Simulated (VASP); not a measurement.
# Li32F33 (a cell with a defect) in VASP: single point with PBEsol

Aim: the single point of Li32F33 (a cell with a defect) with PBEsol.

Program: VASP 6.6.1. These are calculated values, not measurements. Logs are shortened: lines on timing, memory, paths and dates and some standing lists are left out, and cuts for length are marked.

## (1) The cell of the first run

The cell holds a defect, 65 atoms: a = 8.015 Å, b = 8.015 Å, c = 8.015 Å, α = 90.00°, β = 90.00°, γ = 90.00°.

## (2) Single point, PBEsol

The input, INCAR:

```
ALGO = Normal
EDIFF = 1E-7
ENCUT = 520
GGA = PS
ISIF = 2
ISMEAR = -1
ISYM = 0
LASPH = T
LCHARG = F
LREAL = Auto
LWAVE = F
NBANDS = 202
NELECT = 328.0
NELM = 60
PREC = Accurate
SIGMA = 0.05
```

The input, KPOINTS:

```
Automatic mesh
0
Gamma
  1 1 1
  0.25 0.25 0.25
```

The input, POSCAR:

```
Li32F33
1.0
    8.0151850000      0.0000000000      0.0000000000
    0.0000000000      8.0151850000      0.0000000000
    0.0000000000      0.0000000000      8.0151850000
F Li
33 32
Direct
    0.2504050000      0.9984490000      0.9995570000
    0.2505100000      0.9995530000      0.5005150000
    0.2504980000      0.4994290000      0.0006260000
    0.1657270000      0.4146900000      0.4176100000
    0.7503260000      0.9992850000      0.0003450000
    0.7493740000      0.9983350000      0.5003790000
    0.7494920000      0.4993490000      0.9995430000
    0.7506170000      0.4994620000      0.5005150000
    0.0008010000      0.2497520000      0.9967860000
    0.9738180000      0.2227710000      0.5147780000
    0.9968380000      0.7534320000      0.9996880000
    0.0003730000      0.7493930000      0.5004540000
    0.5044760000      0.2457910000      0.9996750000
    0.5004440000      0.2493450000      0.5004470000
    0.4998620000      0.7488200000      0.0034290000
    0.5235980000      0.7724780000      0.4890950000
    0.0009110000      0.9961680000      0.2508220000
    0.9968750000      0.9983380000      0.7546270000
    0.9749950000      0.5132670000      0.2244350000
    0.0004290000      0.4995000000      0.7504460000
    0.5044120000      0.9988380000      0.2467340000
    0.4997480000      0.0019780000      0.7498640000
    0.5003890000      0.4992830000      0.2504400000
    0.5227820000      0.4884800000      0.7733040000
    0.2643360000      0.2239600000      0.2244530000
    0.2505610000      0.2493750000      0.7504280000
    0.2503310000      0.7493230000      0.2504410000
    0.2395060000      0.7717380000      0.7733330000
    0.7472090000      0.2498540000      0.2508140000
    0.7493770000      0.2458240000      0.7546300000
    0.7498950000      0.7533680000      0.2467210000
    0.7530420000      0.7487050000      0.7498800000
    0.3266650000      0.5756460000      0.5753200000
    0.9999430000      0.0024330000      0.0034080000
    0.9948300000      0.9956440000      0.5006580000
    0.9953260000      0.4992880000      0.9969060000
    0.9892540000      0.5058170000      0.5069480000
    0.5007990000      0.9963560000      0.9974380000
    0.5054660000      0.0018960000      0.4999390000
    0.5050500000      0.4991380000      0.0030120000
    0.5123000000      0.4946810000      0.4954630000
    0.2503400000      0.2442730000      0.9969080000
    0.2569000000      0.2382200000      0.5069170000
    0.2501860000      0.7539940000      0.0030290000
    0.2456160000      0.7612290000      0.4954440000
    0.7534780000      0.2488930000      0.0034050000
    0.7466820000      0.2437840000      0.5006630000
    0.7473980000      0.7497540000      0.9974410000
    0.7530000000      0.7544150000      0.4999470000
    0.2505660000      0.9962080000      0.2448030000
    0.2500090000      0.0015950000      0.7556030000
    0.2558480000      0.5047520000      0.2404890000
    0.2463670000      0.4953280000      0.7614320000
    0.7534440000      0.0023950000      0.2498830000
    0.7473970000      0.9963500000      0.7508520000
    0.7472490000      0.4995150000      0.2447870000
    0.7526500000      0.4989680000      0.7556060000
    0.0232140000      0.2721860000      0.2745690000
    0.9943980000      0.2433350000      0.7488890000
    0.9945540000      0.7479200000      0.2441810000
    0.0020420000      0.7547240000      0.7561610000
    0.4989850000      0.2435080000      0.2441960000
    0.5057680000      0.2510070000      0.7561320000
    0.5058980000      0.7548310000      0.2520360000
    0.4793230000      0.7283030000      0.7284960000
```

Potentials or basis: VASP PAW PBE potentials, release 64 (F, Li_sv).

On the command line:

```
$ cat potpaw_PBE.64/F/POTCAR potpaw_PBE.64/Li_sv/POTCAR > POTCAR
$ mpirun -np 1 vasp_std > vasp.out
```

OUTCAR:

```text
EDIFF = 1E-7
   ENCUT = 520
   GGA = PS
   ISIF = 2
   ISMEAR = -1
   ISYM = 0
   LASPH = T
   LREAL = Auto
   NELECT = 328.0
   NELM = 60
   PREC = Accurate

 ion  position               nearest neighbor table
   1  0.250  0.998  1.000-  51 1.96  44 1.96  50 1.97  42 1.97  38 2.01  34 2.01
   2  0.251  1.000  0.501-  45 1.91  43 1.91  39 2.04  51 2.04  35 2.05  50 2.05
   3  0.250  0.499  0.001-  53 1.92  52 1.92  40 2.04  44 2.04  42 2.05  36 2.05
   4  0.166  0.415  0.418-  37 1.75  43 1.75  52 1.75  58 1.98
   5  0.750  0.999  0.000-  55 2.00  38 2.00  48 2.00  54 2.00  46 2.00  34 2.00
   6  0.749  0.998  0.500-  39 1.96  49 1.96  47 1.97  35 1.97  55 2.01  54 2.01
   7  0.749  0.499  1.000-  57 1.96  40 1.96  56 1.97  36 1.97  48 2.01  46 2.01
   8  0.751  0.499  0.501-  41 1.91  37 1.91  49 2.04  57 2.04  47 2.05  56 2.05
   9  0.001  0.250  0.997-  34 1.98  46 1.98  59 1.99  36 2.00  42 2.00  58 2.24
  10  0.974  0.223  0.515-  35 1.83  47 1.83  59 1.89  58 2.01
  11  0.997  0.753  1.000-  61 1.95  60 1.96  34 2.00  48 2.00  44 2.03  36 2.04
  12  0.000  0.749  0.500-  37 1.96  45 1.97  35 1.97  49 1.98  61 2.05  60 2.05
  13  0.504  0.246  1.000-  63 1.95  62 1.96  46 2.00  38 2.00  40 2.03  42 2.04
  14  0.500  0.249  0.500-  43 1.95  41 1.97  47 1.97  39 1.98  63 2.05  62 2.05
  15  0.500  0.749  0.003-  48 1.98  38 1.98  64 1.99  44 2.00  40 2.00  65 2.22
  16  0.524  0.772  0.489-  49 1.85  39 1.85  64 1.91  65 1.98  41 2.23  45 2.23
  17  0.001  0.996  0.251-  34 1.98  54 1.98  60 1.99  50 2.00  35 2.00  58 2.23
[... 25 lines left out ...]
  43  0.257  0.238  0.507-   4 1.75   2 1.91  26 1.95  14 1.95
  44  0.250  0.754  0.003-  28 1.85   1 1.96  27 1.98  15 2.00  11 2.03   3 2.04
  45  0.246  0.761  0.495-  33 1.74   2 1.91  27 1.97  12 1.97  28 2.23  16 2.23
  46  0.753  0.249  0.003-   9 1.98  29 1.98  30 1.99  13 2.00   5 2.00   7 2.01
  47  0.747  0.244  0.501-  10 1.83   6 1.97  14 1.97  29 2.00  30 2.04   8 2.05
  48  0.747  0.750  0.997-  15 1.98  32 1.98  31 2.00  11 2.00   5 2.00   7 2.01
  49  0.753  0.754  0.500-  16 1.85   6 1.96  12 1.98  32 2.00  31 2.03   8 2.04
  50  0.251  0.996  0.245-  25 1.84   1 1.97  27 1.98  17 2.00  21 2.03   2 2.05
  51  0.250  0.002  0.756-  28 1.85   1 1.96  26 1.99  22 2.00  18 2.03   2 2.04
  52  0.256  0.505  0.240-   4 1.75   3 1.92  23 1.96  27 1.96
  53  0.246  0.495  0.761-  33 1.75   3 1.92  20 1.97  26 1.97  28 2.22  24 2.22
  54  0.753  0.002  0.250-  29 1.98  17 1.98  31 2.00  21 2.00   5 2.00   6 2.01
  55  0.747  0.996  0.751-  32 1.99  22 1.99  30 2.00  18 2.00   5 2.00   6 2.01
  56  0.747  0.500  0.245-  19 1.84   7 1.97  23 1.98  29 2.00  31 2.03   8 2.05
  57  0.753  0.499  0.756-  24 1.85   7 1.96  20 1.99  32 2.00  30 2.03   8 2.04
  58  0.023  0.272  0.275-   4 1.98  10 2.01  19 2.01  25 2.01  29 2.23  17 2.23   9 2.24
  59  0.994  0.243  0.749-  10 1.89  18 1.96  30 1.96   9 1.99  26 2.05  20 2.05
  60  0.995  0.748  0.244-  19 1.89  11 1.96  31 1.96  17 1.99  27 2.05  12 2.05
  61  0.002  0.755  0.756-  28 1.91  11 1.95  18 1.95  32 2.00  20 2.05  12 2.05
  62  0.499  0.244  0.244-  25 1.89  13 1.96  21 1.96  29 1.99  23 2.05  14 2.05
  63  0.506  0.251  0.756-  24 1.91  13 1.95  30 1.95  22 2.00  26 2.05  14 2.05
  64  0.506  0.755  0.252-  16 1.91  31 1.96  21 1.96  15 1.99  23 2.05  27 2.05
  65  0.479  0.728  0.728-  16 1.98  28 1.99  24 1.99  33 2.12  22 2.21  32 2.21  15 2.22

IMPORTANT INFORMATION: All symmetrisations will be switched off!
NOSYMM: (Re-)initialisation of all symmetry stuff for point group C_1.

----------------------------------------------------------------------------------------

                                     Primitive cell

  volume of cell :     514.9211

  direct lattice vectors                    reciprocal lattice vectors
     8.015185000  0.000000000  0.000000000     0.124763184  0.000000000  0.000000000
     0.000000000  8.015185000  0.000000000     0.000000000  0.124763184  0.000000000
     0.000000000  0.000000000  8.015185000     0.000000000  0.000000000  0.124763184

  length of vectors
     8.015185000  8.015185000  8.015185000     0.124763184  0.124763184  0.124763184

  position of ions in fractional coordinates (direct lattice)
     0.250405000  0.998449000  0.999557000
     0.250510000  0.999553000  0.500515000
     0.250498000  0.499429000  0.000626000
     0.165727000  0.414690000  0.417610000
     0.750326000  0.999285000  0.000345000
     0.749374000  0.998335000  0.500379000
[... 57 lines left out ...]
     0.505898000  0.754831000  0.252036000
     0.479323000  0.728303000  0.728496000

  ion indices of the primitive-cell ions
   primitive index   ion index
                 1           1
                 2           2
[... 83 lines left out ...]
     0.250000000  0.250000000  0.250000000

 Subroutine IBZKPT returns following result:
 ===========================================

 Found      4 irreducible k-points:

 Following reciprocal coordinates:
            Coordinates               Weight
  0.250000  0.250000  0.250000      2.000000
 -0.250000  0.250000  0.250000      2.000000
 -0.250000 -0.250000  0.250000      2.000000
  0.250000 -0.250000  0.250000      2.000000
   k-points           NKPTS =      4   k-points in BZ     NKDIM =      4   number of bands    NBANDS=    202
   number of dos      NEDOS =    301   number of ions     NIONS =     65
   total plane-waves  NPLWV = 216000
   dimension x,y,z NGX =    60 NGY =   60 NGZ =   60
   dimension x,y,z NGXF=   120 NGYF=  120 NGZF=  120
   ions per type =              33  32
   NGX,Y,Z   is equivalent  to a cutoff of  12.44, 12.44, 12.44 a.u.
   NGXF,Y,Z  is equivalent  to a cutoff of  24.89, 24.89, 24.89 a.u.
 SYSTEM =  unknown system
   PREC   = accura    normal or accurate (medium, high low for compatibility)
   ISTART =      0    job   : 0-new  1-cont  2-samecut
   ICHARG =      2    charge: 1-file 2-atom 10-const
   ISPIN  =      1    spin polarized calculation?
   LNONCOLLINEAR =      F non collinear calculations
   LSORBIT =      F    spin-orbit coupling
   LASPH  =      T    aspherical Exc in radial PAW
   ENCUT  =  520.0 eV  38.22 Ry    6.18 a.u.  14.90 14.90 14.90*2*pi/ulx,y,z
   NELM   =     60;   NELMIN=  2; NELMDL= -5     # of ELM steps
   EDIFF  = 0.1E-06   stopping-criterion for ELM
   LREAL  =      T    real-space projection
   EDIFFG = 0.1E-05   stopping-criterion for IOM
   NSW    =      0    number of steps for IOM
   IBRION =     -1    ionic relax: 0-MD 1-quasi-New 2-CG
   NFREE  =      0    steps in history (QN), initial steepest desc. (CG)
   ISIF   =      2    stress and relaxation
   ISYM   =      0    0-nonsym 1-usesym 2-fastsym
   POTIM  = 0.5000    time-step for ionic-motion
   TEBEG  =    0.0;   TEEND  =   0.0 temperature during run
   PSTRESS=    0.0 pullay stress
   NELECT =     328.0000    total number of electrons
   NUPDOWN=      -1.0000    fix difference up-down
   EMIN   =  10.00;   EMAX   =-10.00  energy-range for DOS
   EFERMI =   0.00;   METHOD = LEGACY
   ISMEAR =    -1;   SIGMA  =   0.05  broadening in eV -4-tet -1-fermi 0-gaus
   EFERMI_NEDOS =   21; number of points for ismear=-14 and -15
   IALGO  =     38    algorithm
   IMIX   =      4    mixing-type and parameters
     AMIX     =   0.40;   BMIX     =  1.00
     AMIX_MAG =   1.60;   BMIX_MAG =  1.00
  volume/ion in A,a.u.               =       7.92        53.46
  Fermi-wavevector in a.u.,A,eV,Ry     =   1.408594  2.661857 26.995831  1.984138
  Thomas-Fermi vector in A             =   2.530736
   LORBIT       =      0    0 simple, 1 ext, 2 COOP (PROOUT), +10 PAW based schemes
   GGA     = PS    functional components
   LHFCALC =     F    Hartree Fock is set to
   AEXX    =    0.0000 exact exchange contribution
   IVDW    =     0    specifies the selected vdW correction
   LEPSILON=     F    determine dielectric tensor
   LRPA    =     F    only Hartree local field effects (RPA)
 non-spin polarized calculation
  energy-cutoff  :      520.00
  volume of cell :      514.92
 maximum number of plane-waves:     13823
   NGX = 29   NGY = 29   NGZ = 29

 number of electron     327.9999827 magnetization

 Free energy of the ion-electron system (eV)
  ---------------------------------------------------
  ext. energy  EPLUGINS =         0.00000000
  ---------------------------------------------------
  free energy    TOTEN  =      -314.19238835 eV

  energy without entropy =     -314.19238835  energy(sigma->0) =     -314.19238835

 E-fermi :   2.3045     XC(G=0): -10.3869

 val. band max:        0.9365123434   @ k =  -0.2500   0.2500   0.2500
 cond. band min:       8.5742722256   @ k =   0.2500  -0.2500   0.2500
 fundamental gap:      7.6377598822
 Fermi energy:         2.3045067120

 k-point     1 :       0.2500    0.2500    0.2500
  band No.  band energies     occupation
      1     -41.2177      2.00000
      2     -41.1656      2.00000
      3     -41.1487      2.00000
      4     -41.1434      2.00000
      5     -41.1395      2.00000
      6     -41.1358      2.00000
[... 705 lines left out ...]
    175      10.9128      0.00000
    176      10.9593      0.00000
 [bands above 176 left out]

------------------------ aborting loop because EDIFF is reached ----------------------------------------

  FORCE on cell =-STRESS in cart. coord.  units (eV):
  Direction    XX          YY          ZZ          XY          YZ          ZX
  --------------------------------------------------------------------------------------
  -------------------------------------------------------------------------------------
  Total       18.8641323     18.8376822     18.8847170      0.5015709      0.4044400      0.4028353
  in kB       58.6957644     58.6134649     58.7598138      1.5606383      1.2584155      1.2534223
  external PRESSURE =      58.6896810 kB  Pullay stress =       0.0000000 kB

 VOLUME and BASIS-vectors are now :
 -----------------------------------------------------------------------------
  energy-cutoff  :      520.00
  volume of cell :      514.92
      direct lattice vectors                 reciprocal lattice vectors
     8.015185000  0.000000000  0.000000000     0.124763184  0.000000000  0.000000000
     0.000000000  8.015185000  0.000000000     0.000000000  0.124763184  0.000000000
     0.000000000  0.000000000  8.015185000     0.000000000  0.000000000  0.124763184

 POSITION                                       TOTAL-FORCE (eV/Angst)
 -----------------------------------------------------------------------------------
      2.00704      8.00275      8.01163        -0.001347     -0.000034     -0.000280
      2.00788      8.01160      4.01172         0.003115     -0.004114      0.002898
      2.00779      4.00302      0.00502         0.003384     -0.003860      0.006354
      1.32833      3.32382      3.34722         0.013773      0.014749      0.008290
      6.01400      8.00945      0.00277         0.002121     -0.005364      0.002178
      6.00637      8.00184      4.01063         0.002118      0.000969     -0.000765
[... 57 lines left out ...]
      4.05487      6.05011      2.02012        -0.015361     -0.012359     -0.002878
      3.84186      5.83748      5.83903         0.005784      0.009124      0.014090
 -----------------------------------------------------------------------------------
    total drift:                                0.022602     -0.030126      0.033767

  FREE ENERGIE OF THE ION-ELECTRON SYSTEM (eV)
  ---------------------------------------------------
  free  energy   TOTEN  =      -314.1923883492 eV

  energy  without entropy=     -314.1923883492  energy(sigma->0) =     -314.19238835
```

Wall time 15 min (1 thread of Intel Xeon Platinum 8259CL at 2.50GHz (Skylake/Cascade Lake), shared host); peak memory 0.61 GiB.

What came out:

```yaml
Free_energy: -314.1924 eV
Largest_force: 0.030 eV/Å
```

Forces on the atoms (eV/Å):
```
F   -0.001  0.000  0.000
F    0.003 -0.004  0.003
F    0.003 -0.004  0.006
F    0.014  0.015  0.008
F    0.002 -0.005  0.002
F    0.002  0.001 -0.001
F   -0.003 -0.005 -0.004
F    0.004 -0.004  0.003
F   -0.001  0.001  0.010
F    0.021  0.020 -0.007
F    0.000 -0.001  0.001
F    0.003 -0.003  0.003
F   -0.001 -0.001  0.000
F    0.004 -0.004  0.003
F    0.000  0.000 -0.010
F   -0.021 -0.019  0.000
F    0.000  0.008  0.004
F   -0.002  0.003 -0.002
F    0.014 -0.002  0.019
F    0.002 -0.004  0.002
F   -0.001 -0.001  0.001
F    0.000 -0.005 -0.004
F    0.003 -0.004  0.004
F   -0.015  0.000 -0.020
F   -0.008  0.015  0.021
F    0.003 -0.005  0.003
F    0.003 -0.004  0.004
F    0.000 -0.015 -0.021
F    0.008  0.002  0.002
F    0.003 -0.002 -0.002
F   -0.002  0.000  0.002
F   -0.008  0.000 -0.004
F   -0.015 -0.013 -0.009
Li   0.000  0.001 -0.001
Li   0.014 -0.015  0.000
Li   0.008  0.001 -0.019
Li  -0.013  0.008  0.005
Li   0.000  0.001  0.000
Li  -0.015  0.017 -0.001
Li  -0.011 -0.002  0.017
Li   0.019 -0.004 -0.006
Li   0.001  0.013 -0.019
Li   0.002 -0.011  0.004
Li  -0.001 -0.008  0.018
Li  -0.006  0.022 -0.005
Li   0.000  0.000  0.000
Li  -0.017  0.018  0.000
Li  -0.001  0.000 -0.001
Li   0.017 -0.012 -0.001
Li   0.000 -0.016  0.013
Li   0.000  0.017 -0.016
Li   0.008  0.011 -0.026
Li  -0.010 -0.008  0.026
Li  -0.002  0.001 -0.001
Li  -0.001  0.000  0.001
Li  -0.018 -0.001  0.014
Li   0.015 -0.001 -0.017
Li  -0.008 -0.006 -0.017
Li   0.013  0.015  0.004
Li   0.013  0.003  0.013
Li  -0.001 -0.011 -0.015
Li   0.002  0.014  0.013
Li  -0.014 -0.001 -0.013
Li  -0.015 -0.012 -0.003
Li   0.006  0.009  0.014
```

Caveat: the cell carries a net charge on a neutralising background, which shifts energy and pressure; the cell is charged against a uniform background, so pressure and absolute levels hang on convention; the cutoff is under 1.25 times the usual one of these potentials, so pressure, stress and relaxed cells hold a basis-set (Pulay) error; the PAW data sets were made with another functional, which shifts forces and pressure a little.
